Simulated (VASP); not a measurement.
# Ge (Cmcm) in VASP: notebook

Aim: see how the results for Ge move with the level of theory and the settings. Levels: BLYP, LDA, PBEsol. Tasks: single point.

All numbers are computed with VASP 6.6.1; they aren't measurements. Logs are shortened: lines on timing, memory, paths and dates and some standing lists are left out, and cuts for length are marked.

## (1) The cell of the first run

Symmetry: Cmcm, No. 63, orthorhombic system. The conventional cell has a = 2.976 Å, b = 5.189 Å, c = 4.728 Å, α = 90.00°, β = 90.00°, γ = 90.00°. Within 3.9 Å of Ge (site symmetry m2m) lie 12 Ge at 2.92 to 2.99 Å.

This isn't the form of Ge at room conditions, which is diamond.

## (2) Single point, BLYP

Contents of INCAR:

```
SYSTEM = Ge
AGGAC = 1.0 ; AGGAX = 1.0
ALDAC = 0.0 ; ALDAX = 1.0
ALGO = Normal ; EDIFF = 1E-6
ENCUT = 500 ; GGA = B5
GGA_COMPAT = .FALSE. ; ISIF = 2
ISMEAR = -1 ; LASPH = .TRUE.
LCHARG = .FALSE. ; LREAL = .FALSE.
LWAVE = .FALSE. ; NBANDS = 21
NELM = 120 ; PREC = Accurate
SIGMA = 0.1
```

Contents of KPOINTS:

```
k-points
0
G
  12 12 7
  0 0 0
```

Contents of POSCAR:

```
Ge
1.0
    1.4880530000     -2.5946895000      0.0000000000
    1.4880530000      2.5946895000      0.0000000000
    0.0000000000      0.0000000000      4.7275960000
Ge
2
Direct
    0.6665530000      0.3334470000      0.7500000000
    0.3334470000      0.6665530000      0.2500000000
```

Potentials or basis: VASP PAW PBE potentials, release 64 (Ge_d).

The run is started by

```console
cat potpaw_PBE.64/Ge_d/POTCAR > POTCAR
mpirun -np 1 vasp_std > vasp.out
```

OUTCAR:

```text
SYSTEM = Ge
   EDIFF = 1E-6
   ENCUT = 500
   GGA = B5
   ISIF = 2
   ISMEAR = -1
   LASPH = .TRUE.
   LREAL = .FALSE.
   NELM = 120
   PREC = Accurate

 ion  position               nearest neighbor table
   1  0.667  0.333  0.750-
   2  0.333  0.667  0.250-

  LATTYP: Found a base centered orthorhombic cell.
 ALAT       =     2.9761060000
 B/A-ratio  =     1.7436808366
 C/A-ratio  =     1.5885173445

  Lattice vectors:

 A1 = (   1.4880530000,  -2.5946895000,   0.0000000000)
 A2 = (   1.4880530000,   2.5946895000,   0.0000000000)
 A3 = (   0.0000000000,   0.0000000000,   4.7275960000)

Analysis of symmetry for initial positions (statically):
=====================================================================
 Subroutine PRICEL returns:
 Original cell was already a primitive cell.

 Routine SETGRP: Setting up the symmetry group for a
 base centered orthorhombic supercell.

 Subroutine GETGRP returns: Found  8 space group operations
 (whereof  4 operations were pure point group operations)
 out of a pool of  8 trial point group operations.

The static configuration has the point symmetry C_2h.
 The point group associated with its full space group is D_2h.

Analysis of symmetry for dynamics (positions and initial velocities):
=====================================================================
 Subroutine PRICEL returns:
 Original cell was already a primitive cell.

 Routine SETGRP: Setting up the symmetry group for a
 base centered orthorhombic supercell.

 Subroutine GETGRP returns: Found  8 space group operations
 (whereof  4 operations were pure point group operations)
 out of a pool of  8 trial point group operations.

The dynamic configuration has the point symmetry C_2h.
 The point group associated with its full space group is D_2h.

 Subroutine INISYM returns: Found  8 space group operations
 (whereof  4 operations are pure point group operations),
 and found     1 'primitive' translations

----------------------------------------------------------------------------------------

                                     Primitive cell

  volume of cell :      36.5068

  direct lattice vectors                    reciprocal lattice vectors
     1.488053000 -2.594689500  0.000000000     0.336009537 -0.192701285  0.000000000
[... 80 lines left out ...]
   ISPIN  =      1    spin polarized calculation?
   LNONCOLLINEAR =      F non collinear calculations
   LSORBIT =      F    spin-orbit coupling
   LASPH  =      T    aspherical Exc in radial PAW
   ENCUT  =  500.0 eV  36.75 Ry    6.06 a.u.   5.45  5.45  8.62*2*pi/ulx,y,z
   NELM   =    120;   NELMIN=  2; NELMDL= -5     # of ELM steps
   EDIFF  = 0.1E-05   stopping-criterion for ELM
   LREAL  =      F    real-space projection
   EDIFFG = 0.1E-04   stopping-criterion for IOM
   NSW    =      0    number of steps for IOM
   IBRION =     -1    ionic relax: 0-MD 1-quasi-New 2-CG
   NFREE  =      0    steps in history (QN), initial steepest desc. (CG)
   ISIF   =      2    stress and relaxation
   ISYM   =      2    0-nonsym 1-usesym 2-fastsym
   POTIM  = 0.5000    time-step for ionic-motion
   TEBEG  =    0.0;   TEEND  =   0.0 temperature during run
   PSTRESS=    0.0 pullay stress
   NELECT =      28.0000    total number of electrons
   NUPDOWN=      -1.0000    fix difference up-down
   EMIN   =  10.00;   EMAX   =-10.00  energy-range for DOS
   EFERMI =   0.00;   METHOD = LEGACY
   ISMEAR =    -1;   SIGMA  =   0.10  broadening in eV -4-tet -1-fermi 0-gaus
   EFERMI_NEDOS =   21; number of points for ismear=-14 and -15
   IALGO  =     38    algorithm
   IMIX   =      4    mixing-type and parameters
     AMIX     =   0.40;   BMIX     =  1.00
     AMIX_MAG =   1.60;   BMIX_MAG =  1.00
  volume/ion in A,a.u.               =      18.25       123.18
  Fermi-wavevector in a.u.,A,eV,Ry     =   1.498544  2.831837 30.553701  2.245634
  Thomas-Fermi vector in A             =   2.610289
   LORBIT       =      0    0 simple, 1 ext, 2 COOP (PROOUT), +10 PAW based schemes
   GGA     = B5    functional components
   LHFCALC =     F    Hartree Fock is set to
   AEXX    =    0.0000 exact exchange contribution
   IVDW    =     0    specifies the selected vdW correction
   LEPSILON=     F    determine dielectric tensor
   LRPA    =     F    only Hartree local field effects (RPA)
 non-spin polarized calculation
  energy-cutoff  :      500.00
  volume of cell :       36.51
 maximum number of plane-waves:       957
 NGX is ok and might be reduce to    24

 number of electron      28.0000012 magnetization

 Free energy of the ion-electron system (eV)
  ---------------------------------------------------
  ext. energy  EPLUGINS =         0.00000000
  ---------------------------------------------------
  free energy    TOTEN  =        -6.45790034 eV

  energy without entropy =       -6.42772098  energy(sigma->0) =       -6.44281066

 E-fermi :   7.6522     XC(G=0): -10.8681

 val. band max:        7.6473495304   @ k =   0.5000   0.0833   0.1429
 cond. band min:       7.6622864405   @ k =   0.4167   0.0833   0.1429
 fundamental gap:      0.0149369102
 Fermi energy:         7.6522023945

 k-point     1 :       0.0000    0.0000    0.0000
  band No.  band energies     occupation
      1     -17.1500      2.00000
      2     -17.1410      2.00000
      3     -17.1384      2.00000
      4     -17.1372      2.00000
      5     -17.1318      2.00000
      6     -17.1285      2.00000
[... 565 lines left out ...]
     20      18.9727      0.00000
     21      22.3714      0.00000

 [... further k-points ...]

------------------------ aborting loop because EDIFF is reached ----------------------------------------

  FORCE on cell =-STRESS in cart. coord.  units (eV):
  Direction    XX          YY          ZZ          XY          YZ          ZX
  --------------------------------------------------------------------------------------
  -------------------------------------------------------------------------------------
  Total        2.6890000      2.7015726      2.3046609      0.0000000     -0.0000000      0.0000000
  in kB      118.0122908    118.5640633    101.1447800      0.0000000     -0.0000000      0.0000000
  external PRESSURE =     112.5737114 kB  Pullay stress =       0.0000000 kB

 VOLUME and BASIS-vectors are now :
 -----------------------------------------------------------------------------
  energy-cutoff  :      500.00
  volume of cell :       36.51
      direct lattice vectors                 reciprocal lattice vectors
     1.488053000 -2.594689500  0.000000000     0.336009537 -0.192701285  0.000000000
     1.488053000  2.594689500  0.000000000     0.336009537  0.192701285  0.000000000
     0.000000000  0.000000000  4.727596000     0.000000000  0.000000000  0.211523997

 POSITION                                       TOTAL-FORCE (eV/Angst)
 -----------------------------------------------------------------------------------
      1.48805     -0.86431      3.54570         0.000000      0.004234      0.000000
      1.48805      0.86431      1.18190         0.000000     -0.004234     -0.000000
 -----------------------------------------------------------------------------------
    total drift:                                0.000000      0.000000     -0.000000

  FREE ENERGIE OF THE ION-ELECTRON SYSTEM (eV)
  ---------------------------------------------------
  free  energy   TOTEN  =        -6.4579003360 eV

  energy  without entropy=       -6.4277209831  energy(sigma->0) =       -6.44281066
```

stdout:

```text
POSCAR found type information on POSCAR Ge
 POSCAR found :  1 types and       2 ions
 scaLAPACK will be used
 -----------------------------------------------------------------------------
|                                                                             |
|                                                                             |
|     You enforced a specific xc type in the INCAR file but a different       |
|     I HOPE YOU KNOW WHAT YOU ARE DOING!                                     |
|                                                                             |
 -----------------------------------------------------------------------------

 LDA part: xc-table for (Slater(with rela. corr.)+VWN5), standard interpolation
 POSCAR, INCAR and KPOINTS ok, starting setup
 FFT: planning ... GRIDC
 FFT: planning ... GRID_SOFT
 FFT: planning ... GRID
 WAVECAR not read
 entering main loop
```

Wall time 2 min (1 thread of Intel Xeon 8259CL, shared host); peak memory 0.22 GiB.

What came out:

```
Free energy            : -6.4579 eV
Pressure               : 11.3 GPa
Largest force          : 0.004 eV/Å
Band gap on the k mesh : zero (bands 14 and 15 overlap by 9.20 eV)
```

Forces on the atoms (eV/Å):
```
Ge   0.000  0.004  0.000
Ge   0.000 -0.004  0.000
```

Stress tensor (GPa, compression positive):
```
11.80  0.00  0.00
 0.00 11.86  0.00
 0.00  0.00 10.11
```

Caveat: the cell stands under pressure; the PAW data sets were made with another functional, which shifts forces and pressure a little.

## (3) Single point, LDA

Contents of INCAR:

```
SYSTEM = Ge
PREC = Accurate
ENCUT = 500
EDIFF = 1E-6
ISMEAR = -1
SIGMA = 0.1
LREAL = .FALSE.
LASPH = .TRUE.
NELM = 120
ALGO = Normal
ISIF = 2
LWAVE = .FALSE.
LCHARG = .FALSE.
GGA = CA
NBANDS = 21
GGA_COMPAT = .FALSE.
```

Contents of KPOINTS:

```
Automatic mesh
0
G
  12 12 7
  0 0 0
```

POSCAR is that of step 2.

Potentials or basis: VASP PAW LDA potentials, release 64 (Ge_d).

The run is started by

```console
cat potpaw_LDA.64/Ge_d/POTCAR > POTCAR
mpirun -np 1 vasp_std > vasp.out
```

Run time: 86 s. Hardware: 1 thread of Intel Xeon 8259CL, shared host; peak memory 0.21 GiB.

It converged, with:

```
Free energy            : -9.7852 eV
Pressure               : -1.5 GPa
Largest force          : 0.004 eV/Å
Band gap on the k mesh : zero (bands 14 and 15 overlap by 9.40 eV)
```

Forces on the atoms (eV/Å):
```
Ge   0.000  0.004  0.000
Ge   0.000 -0.004  0.000
```

Stress tensor (GPa, compression positive):
```
-0.91  0.00  0.00
 0.00 -0.83  0.00
 0.00  0.00 -2.74
```

Levels at points of the mesh, in eV from the Fermi level:
| k point | band 11 | band 12 | band 13 | band 14 | band 15 | band 16 | band 17 | band 18 |
| --- | --- | --- | --- | --- | --- | --- | --- | --- |
| (0.00, 0.00, 0.00) | -13.49 | -7.65 | -5.62 | 6.39 | 6.50 | 8.47 | 8.58 | 9.84 |
| (0.50, 0.00, 0.00) | -8.59 | -7.24 | -2.45 | -1.40 | -1.00 | 1.35 | 2.28 | 6.40 |
| (0.50, 0.50, 0.00) | -8.66 | -7.28 | -2.48 | -1.42 | -1.06 | 1.32 | 2.43 | 6.54 |

## (4) Single point, PBEsol

Contents of INCAR:

```
PREC = Accurate
ENCUT = 500
EDIFF = 1E-6
ISMEAR = -1
SIGMA = 0.1
LREAL = False
LASPH = True
NELM = 120
ALGO = Normal
ISIF = 2
LWAVE = False
LCHARG = True
GGA = PS
LELF = True
LVHAR = True
NBANDS = 21
GGA_COMPAT = False
```

Contents of KPOINTS:

```
Automatic mesh
0
Gamma
  12 12 7
```

POSCAR is that of step 3.

Potentials or basis: VASP PAW PBE potentials, release 64 (Ge_d).

The run is started by

```console
cat potpaw_PBE.64/Ge_d/POTCAR > POTCAR
mpirun -np 1 vasp_std > vasp.out
```

It took 1.8 min on 1 thread of Intel Xeon 8259CL, shared host; peak memory 0.22 GiB.

The run converged. Its results:

| Quantity | Value |
| --- | --- |
| Free energy | -9.3364 eV |
| Pressure | 0.2 GPa |
| Largest force | 0.005 eV/Å |
| Band gap on the k mesh | zero (bands 14 and 15 overlap by 9.53 eV) |

Forces in eV/Å, atoms in the order of the input:
```
Ge   0.000  0.005  0.000
Ge   0.000 -0.005  0.000
```

Stress tensor (GPa, compression positive):
```
 0.77  0.00  0.00
 0.00  0.82  0.00
 0.00  0.00 -0.85
```

Levels at points of the mesh, in eV from the Fermi level:
| k point | band 10 | band 11 | band 12 | band 13 | band 14 | band 15 | band 16 | band 17 | band 18 | band 19 |
| --- | --- | --- | --- | --- | --- | --- | --- | --- | --- | --- |
| (0.00, 0.00, 0.00) | -24.60 | -13.51 | -7.61 | -5.67 | 6.47 | 6.58 | 8.55 | 8.67 | 9.97 | 11.27 |
| (0.50, 0.00, 0.00) | -24.59 | -8.57 | -7.24 | -2.40 | -1.40 | -1.02 | 1.30 | 2.30 | 6.30 | 7.07 |
| (0.50, 0.50, 0.00) | -24.59 | -8.64 | -7.29 | -2.44 | -1.42 | -1.09 | 1.26 | 2.45 | 6.44 | 7.22 |

Caveat: the PAW data sets were made with another functional, which shifts forces and pressure a little.

## (5) The runs side by side

```tsv
level	potentials or basis	gap on the mesh (eV)	pressure (GPa)
BLYP	VASP PAW PBE potentials, release 64 (Ge_d)	none	11.3
LDA	VASP PAW LDA potentials, release 64 (Ge_d)	none	-1.5
PBEsol	VASP PAW PBE potentials, release 64 (Ge_d)	none	0.2
```

Alike in all rows: task single point; no spin polarisation; cell as given; k mesh 12 × 12 × 7; cutoff (eV) 500; smearing fermi-dirac 0.1 eV.

Caveats: the PAW data sets were made with another functional, which shifts forces and pressure a little (at least some runs); the cell stands under pressure (at least some runs).

Total energies depend on the potentials used, so only differences within one code and one set of settings carry meaning.
